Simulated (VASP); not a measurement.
A run of VASP 6.6.1:

Contents of INCAR:

```
SYSTEM = Sc
PREC = Accurate
ENCUT = 520
EDIFF = 1E-6
ISMEAR = -1
SIGMA = 0.08
LREAL = .FALSE.
LASPH = .TRUE.
NELM = 100
ALGO = Normal
ISIF = 2
LWAVE = .FALSE.
LCHARG = .FALSE.
GGA = PE
NBANDS = 18
```

KPOINTS

```
regular mesh
0
G
  12 12 12
  0 0 0
```

Contents of POSCAR:

```
Sc
1.0
    0.0000000000      3.1774730240      3.1774730240
    3.1774730240      0.0000000000      3.1774730240
    3.1774730240      3.1774730240      0.0000000000
Sc
2
Direct
   -0.1250000000     -0.1250000000     -0.1250000000
    0.1250000000      0.1250000000      0.1250000000
```

Potentials or basis: VASP PAW PBE potentials, release 64 (Sc_sv).

Launch:

```bash
$ cat potpaw_PBE.64/Sc_sv/POTCAR > POTCAR
$ mpirun -np 1 vasp_std > vasp.out
```

Hardware: 1 thread of Intel Xeon 8481C (shared host).

**Question.** Estimate the wall time of this run.

**Answer.** Run time: 39 s on 1 thread of Intel Xeon 8481C, with other jobs on the host, peak memory 0.24 GiB. Counts: scf iterations 13, k points 72.
